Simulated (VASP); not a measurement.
# NaH (Fm-3m) in VASP: a series of runs

NaH is run at these levels: revPBE+D4; tasks: single point.

Everything below comes from runs of VASP 6.6.1. Logs are shortened: lines on timing, memory, paths and dates and some standing lists are left out, and cuts for length are marked.

### 1 The cell of the first run

The structure is cubic, space group Fm-3m (No. 225). Conventional cell: a = 4.408 Å, b = 4.408 Å, c = 4.408 Å, α = 90.00°, β = 90.00°, γ = 90.00°. Within 2.9 Å of Na (site symmetry m-3m) lie 6 H at 2.20 Å. Within 2.9 Å of H (site symmetry m-3m) lie 6 Na at 2.20 Å.

### 2 Single point, revPBE+D4

Contents of INCAR:

```
PREC = Accurate ; ENCUT = 500
EDIFF = 1E-6 ; ISMEAR = 0
SIGMA = 0.01 ; LREAL = F
LASPH = T ; NELM = 120
ALGO = Normal ; ISIF = 2
LWAVE = F ; LCHARG = F
GGA = RE ; IVDW = 13
NBANDS = 11 ; GGA_COMPAT = F
```

Contents of KPOINTS:

```
regular mesh
0
Gamma
  7 7 7
```

Contents of POSCAR:

```
NaH
1.0
    0.0000000000      2.2041553801      2.2041553801
    2.2041553801      0.0000000000      2.2041553801
    2.2041553801      2.2041553801      0.0000000000
Na H
1 1
Direct
    0.0000000000      0.0000000000      0.0000000000
    0.5000000000      0.5000000000      0.5000000000
```

Potentials or basis: VASP PAW PBE potentials, release 64 (Na_pv, H).

Command:

```
$ cat potpaw_PBE.64/Na_pv/POTCAR potpaw_PBE.64/H/POTCAR > POTCAR
$ mpirun -np 1 vasp_std > vasp.out
```

OUTCAR:

```text
PREC = Accurate
   ENCUT = 500
   EDIFF = 1E-6
   ISMEAR = 0
   LREAL = F
   LASPH = T
   NELM = 120
   ISIF = 2
   GGA = RE
   IVDW = 13

 ion  position               nearest neighbor table
   1  0.000  0.000  0.000-
   2  0.500  0.500  0.500-

  LATTYP: Found a face centered cubic cell.
 ALAT       =     4.4083107602

  Lattice vectors:

 A1 = (   0.0000000000,   2.2041553801,   2.2041553801)
 A2 = (   2.2041553801,   0.0000000000,   2.2041553801)
 A3 = (   2.2041553801,   2.2041553801,   0.0000000000)

Analysis of symmetry for initial positions (statically):
=====================================================================
 Subroutine PRICEL returns:
 Original cell was already a primitive cell.

 Routine SETGRP: Setting up the symmetry group for a
 face centered cubic supercell.

 Subroutine GETGRP returns: Found 48 space group operations
 (whereof 48 operations were pure point group operations)
 out of a pool of 48 trial point group operations.

The static configuration has the point symmetry O_h .

Analysis of symmetry for dynamics (positions and initial velocities):
=====================================================================
 Subroutine PRICEL returns:
 Original cell was already a primitive cell.

 Routine SETGRP: Setting up the symmetry group for a
 face centered cubic supercell.

 Subroutine GETGRP returns: Found 48 space group operations
 (whereof 48 operations were pure point group operations)
 out of a pool of 48 trial point group operations.

The dynamic configuration has the point symmetry O_h .

 Subroutine INISYM returns: Found 48 space group operations
 (whereof 48 operations are pure point group operations),
 and found     1 'primitive' translations

----------------------------------------------------------------------------------------

                                     Primitive cell

  volume of cell :      21.4169

  direct lattice vectors                    reciprocal lattice vectors
     0.000000000  2.204155380  2.204155380    -0.226844262  0.226844262  0.226844262
     2.204155380  0.000000000  2.204155380     0.226844262 -0.226844262  0.226844262
     2.204155380  2.204155380  0.000000000     0.226844262  0.226844262 -0.226844262

  length of vectors
     3.117146432  3.117146432  3.117146432     0.392905787  0.392905787  0.392905787

  position of ions in fractional coordinates (direct lattice)
     0.000000000  0.000000000  0.000000000
     0.500000000  0.500000000  0.500000000

  ion indices of the primitive-cell ions
   primitive index   ion index
                 1           1
                 2           2

----------------------------------------------------------------------------------------

 KPOINTS: regular mesh

Automatic generation of k-mesh.
 Grid dimensions read from file:
 generate k-points for:    7    7    7

 Generating k-lattice:

  Cartesian coordinates                     Fractional coordinates (reciprocal lattice)
    -0.032406323  0.032406323  0.032406323     0.142857143  0.000000000  0.000000000
     0.032406323 -0.032406323  0.032406323     0.000000000  0.142857143  0.000000000
     0.032406323  0.032406323 -0.032406323     0.000000000  0.000000000  0.142857143

  Length of vectors
     0.056129398  0.056129398  0.056129398

  Shift w.r.t. Gamma in fractional coordinates (k-lattice)
     0.000000000  0.000000000  0.000000000

 Subroutine IBZKPT returns following result:
 ===========================================

 Found     20 irreducible k-points:

 Following reciprocal coordinates:
            Coordinates               Weight
  0.000000  0.000000  0.000000      1.000000
  0.142857  0.000000  0.000000      8.000000
  0.285714  0.000000  0.000000      8.000000
  0.428571  0.000000  0.000000      8.000000
  0.142857  0.142857  0.000000      6.000000
  0.285714  0.142857  0.000000     24.000000
[... 12 lines left out ...]
 -0.428571  0.428571  0.142857     24.000000
 -0.285714  0.428571  0.142857     24.000000
   k-points           NKPTS =     20   k-points in BZ     NKDIM =     20   number of bands    NBANDS=     11
   number of dos      NEDOS =    301   number of ions     NIONS =      2
   total plane-waves  NPLWV =  13824
   dimension x,y,z NGX =    24 NGY =   24 NGZ =   24
   dimension x,y,z NGXF=    48 NGYF=   48 NGZF=   48
   ions per type =               1   1
   NGX,Y,Z   is equivalent  to a cutoff of  12.80, 12.80, 12.80 a.u.
   NGXF,Y,Z  is equivalent  to a cutoff of  25.60, 25.60, 25.60 a.u.
 SYSTEM =  unknown system
   PREC   = accura    normal or accurate (medium, high low for compatibility)
   ISTART =      0    job   : 0-new  1-cont  2-samecut
   ICHARG =      2    charge: 1-file 2-atom 10-const
   ISPIN  =      1    spin polarized calculation?
   LNONCOLLINEAR =      F non collinear calculations
   LSORBIT =      F    spin-orbit coupling
   LASPH  =      T    aspherical Exc in radial PAW
   ENCUT  =  500.0 eV  36.75 Ry    6.06 a.u.   5.68  5.68  5.68*2*pi/ulx,y,z
   NELM   =    120;   NELMIN=  2; NELMDL= -5     # of ELM steps
   EDIFF  = 0.1E-05   stopping-criterion for ELM
   LREAL  =      F    real-space projection
   EDIFFG = 0.1E-04   stopping-criterion for IOM
   NSW    =      0    number of steps for IOM
   IBRION =     -1    ionic relax: 0-MD 1-quasi-New 2-CG
   NFREE  =      0    steps in history (QN), initial steepest desc. (CG)
   ISIF   =      2    stress and relaxation
   ISYM   =      2    0-nonsym 1-usesym 2-fastsym
   POTIM  = 0.5000    time-step for ionic-motion
   TEBEG  =    0.0;   TEEND  =   0.0 temperature during run
   PSTRESS=    0.0 pullay stress
   NELECT =       8.0000    total number of electrons
   NUPDOWN=      -1.0000    fix difference up-down
   EMIN   =  10.00;   EMAX   =-10.00  energy-range for DOS
   EFERMI =   0.00;   METHOD = LEGACY
   ISMEAR =     0;   SIGMA  =   0.01  broadening in eV -4-tet -1-fermi 0-gaus
   EFERMI_NEDOS =   21; number of points for ismear=-14 and -15
   IALGO  =     38    algorithm
   IMIX   =      4    mixing-type and parameters
     AMIX     =   0.40;   BMIX     =  1.00
     AMIX_MAG =   1.60;   BMIX_MAG =  1.00
  volume/ion in A,a.u.               =      10.71        72.26
  Fermi-wavevector in a.u.,A,eV,Ry     =   1.179015  2.228015 18.913134  1.390076
  Thomas-Fermi vector in A             =   2.315333
   LORBIT       =      0    0 simple, 1 ext, 2 COOP (PROOUT), +10 PAW based schemes
   GGA     = RE    functional components
   LHFCALC =     F    Hartree Fock is set to
   AEXX    =    0.0000 exact exchange contribution
   IVDW    =    13    specifies the selected vdW correction
   LEPSILON=     F    determine dielectric tensor
   LRPA    =     F    only Hartree local field effects (RPA)
 non-spin polarized calculation
 Gauss-broadening in eV      SIGMA  =   0.01
  energy-cutoff  :      500.00
  volume of cell :       21.42
 maximum number of plane-waves:       556
   NGX = 11   NGY = 11   NGZ = 11

 number of electron       8.0000006 magnetization

 Free energy of the ion-electron system (eV)
  ---------------------------------------------------
  ext. energy  EPLUGINS =         0.00000000
  ---------------------------------------------------
  free energy    TOTEN  =        -4.73266867 eV

  energy without entropy =       -4.73266867  energy(sigma->0) =       -4.73266867

 E-fermi :  -0.0228     XC(G=0):  -8.5078

 val. band max:       -0.0928114835   @ k =  -0.2857   0.4286   0.1429
 cond. band min:       4.9041571955   @ k =  -0.4286   0.1429   0.0000
 fundamental gap:      4.9969686790
 Fermi energy:        -0.0227969724

 k-point     1 :       0.0000    0.0000    0.0000
  band No.  band energies     occupation
      1     -21.6671      2.00000
      2     -21.6671      2.00000
      3     -21.6671      2.00000
      4      -4.3591      2.00000
      5      13.1865      0.00000
      6      17.9934      0.00000
      7      17.9934      0.00000
      8      17.9934      0.00000
      9      19.5060      0.00000
     10      19.5060      0.00000
     11      19.5060      0.00000

 k-point     2 :       0.1429    0.0000    0.0000
  band No.  band energies     occupation
      1     -21.7113      2.00000
      2     -21.6718      2.00000
      3     -21.6718      2.00000
      4      -3.9229      2.00000
      5      11.4716      0.00000
      6      14.8727      0.00000
      7      17.0567      0.00000
      8      17.0567      0.00000
      9      20.4071      0.00000
     10      20.4071      0.00000
     11      20.9728      0.00000

 k-point     3 :       0.2857    0.0000    0.0000
  band No.  band energies     occupation
      1     -21.8084      2.00000
      2     -21.6824      2.00000
      3     -21.6824      2.00000
      4      -2.7201      2.00000
      5       7.8034      0.00000
      6      13.5095      0.00000
      7      15.9987      0.00000
      8      15.9987      0.00000
      9      20.3772      0.00000
     10      20.3772      0.00000
     11      22.8072      0.00000

 k-point     4 :       0.4286    0.0000    0.0000
  band No.  band energies     occupation
      1     -21.8841      2.00000
      2     -21.6908      2.00000
      3     -21.6908      2.00000
      4      -1.2524      2.00000
      5       4.9229      0.00000
      6      13.0260      0.00000
      7      15.4061      0.00000
      8      15.4061      0.00000
      9      19.9276      0.00000
     10      19.9276      0.00000
     11      23.0095      0.00000
[... 183 lines left out ...]
 k-point    18 :      -0.4286    0.2857    0.1429
  band No.  band energies     occupation
      1     -21.8449      2.00000
      2     -21.7567      2.00000
      3     -21.7128      2.00000
      4      -0.6510      2.00000
      5       5.9531      0.00000
      6       8.6893      0.00000
      7      12.7482      0.00000
      8      18.2766      0.00000
      9      19.4063      0.00000
     10      22.2768      0.00000
     11      25.2381      0.00000

 k-point    19 :      -0.4286    0.4286    0.1429
  band No.  band energies     occupation
      1     -21.8405      2.00000
      2     -21.7594      2.00000
      3     -21.7371      2.00000
      4      -0.3580      2.00000
      5       6.1397      0.00000
      6       8.7763      0.00000
      7      11.3644      0.00000
      8      16.7128      0.00000
      9      18.1495      0.00000
     10      23.9427      0.00000
     11      27.3484      0.00000

 k-point    20 :      -0.2857    0.4286    0.1429
  band No.  band energies     occupation
      1     -21.8111      2.00000
      2     -21.8016      2.00000
      3     -21.7334      2.00000
      4      -0.0928      2.00000
      5       6.6928      0.00000
      6       7.0909      0.00000
      7      11.2367      0.00000
      8      17.9458      0.00000
      9      21.0775      0.00000
     10      22.4646      0.00000
     11      24.0979      0.00000

------------------------ aborting loop because EDIFF is reached ----------------------------------------

  DFT-D4 for vdW energy calculation

  Edisp (eV):   -0.29031

  FORCE on cell =-STRESS in cart. coord.  units (eV):
  Direction    XX          YY          ZZ          XY          YZ          ZX
  --------------------------------------------------------------------------------------
  -------------------------------------------------------------------------------------
  Total       1.33556     1.33556     1.33556    -0.00000     0.00000    -0.00000
  in kB      99.91179    99.91179    99.91179    -0.00000     0.00000    -0.00000
  external pressure =       99.91 kB  Pullay stress =        0.00 kB

 VOLUME and BASIS-vectors are now :
 -----------------------------------------------------------------------------
  energy-cutoff  :      500.00
  volume of cell :       21.42
      direct lattice vectors                 reciprocal lattice vectors
     0.000000000  2.204155380  2.204155380    -0.226844262  0.226844262  0.226844262
     2.204155380  0.000000000  2.204155380     0.226844262 -0.226844262  0.226844262
     2.204155380  2.204155380  0.000000000     0.226844262  0.226844262 -0.226844262

 POSITION                                       TOTAL-FORCE (eV/Angst)
 -----------------------------------------------------------------------------------
      0.00000      0.00000      0.00000        -0.000000     -0.000000      0.000000
      2.20416      2.20416      2.20416         0.000000      0.000000      0.000000
 -----------------------------------------------------------------------------------
    total drift:                                0.000000     -0.000000     -0.000000

  FREE ENERGIE OF THE ION-ELECTRON SYSTEM (eV)
  ---------------------------------------------------
  free  energy   TOTEN  =        -5.0229769518 eV

  energy  without entropy=       -5.0229769518  energy(sigma->0) =       -5.02297695
```

Wall time 5.2 s (1 thread of Intel Xeon Platinum 8259CL at 2.50GHz (Skylake/Cascade Lake), shared host); peak memory 0.13 GiB.

Results:

```
Free energy                : -5.0230 eV
Pressure                   : 10.0 GPa
Band gap on the k mesh     : 5.00 eV (least direct gap 5.69 eV)
Dispersion energy per atom : -0.145 eV
```

Caveat: the cell stands under pressure; the PAW data sets were made with another functional, which shifts forces and pressure a little; an odd mesh through Γ misses points on the zone boundary, where band edges can lie. As with any semilocal functional, this revPBE gap is likely too small.

### 3 Single point, revPBE+D4

This run uses another cell than the first one, of 11.95 Å³/atom.

Contents of INCAR:

```
SYSTEM = NaH
ALGO = Normal ; EDIFF = 1E-6
ENCUT = 500 ; GGA = RE
GGA_COMPAT = .FALSE. ; ISIF = 2
ISMEAR = 0 ; IVDW = 13
LASPH = .TRUE. ; LCHARG = .FALSE.
LREAL = .FALSE. ; LWAVE = .FALSE.
NBANDS = 11 ; NELM = 120
PREC = Accurate ; SIGMA = 0.01
```

Contents of KPOINTS:

```
k-points
0
G
  7 7 7
  0 0 0
```

Contents of POSCAR:

```
NaH
1.0
    0.0000000000      2.2865332058      2.2865332058
    2.2865332058      0.0000000000      2.2865332058
    2.2865332058      2.2865332058      0.0000000000
Na H
1 1
Direct
    0.0000000000      0.0000000000      0.0000000000
    0.5000000000      0.5000000000      0.5000000000
```

Potentials or basis: VASP PAW PBE potentials, release 64 (Na_pv, H).

Command:

```
$ cat potpaw_PBE.64/Na_pv/POTCAR potpaw_PBE.64/H/POTCAR > POTCAR
$ mpirun -np 1 vasp_std > vasp.out
```

It took 5.4 s on 1 thread of Intel Xeon Platinum 8259CL at 2.50GHz (Skylake/Cascade Lake), shared host; peak memory 0.13 GiB.

It converged, with:

```yaml
Free_energy: -5.1384 eV
Pressure: 5.0 GPa
Band_gap_on_the_k_mesh: 4.75 eV (least direct gap 5.42 eV)
Dispersion_energy_per_atom: -0.129 eV
```

Levels at points of the mesh, in eV from the valence-band top:
```tsv
k point	band 2	band 3	band 4	band 5	band 6	band 7
(0.00, 0.00, 0.00)	-21.73	-21.73	-3.93	12.14	17.18	17.18
```

Caveat: the cell stands under pressure; the PAW data sets were made with another functional, which shifts forces and pressure a little; an odd mesh through Γ misses points on the zone boundary, where band edges can lie.
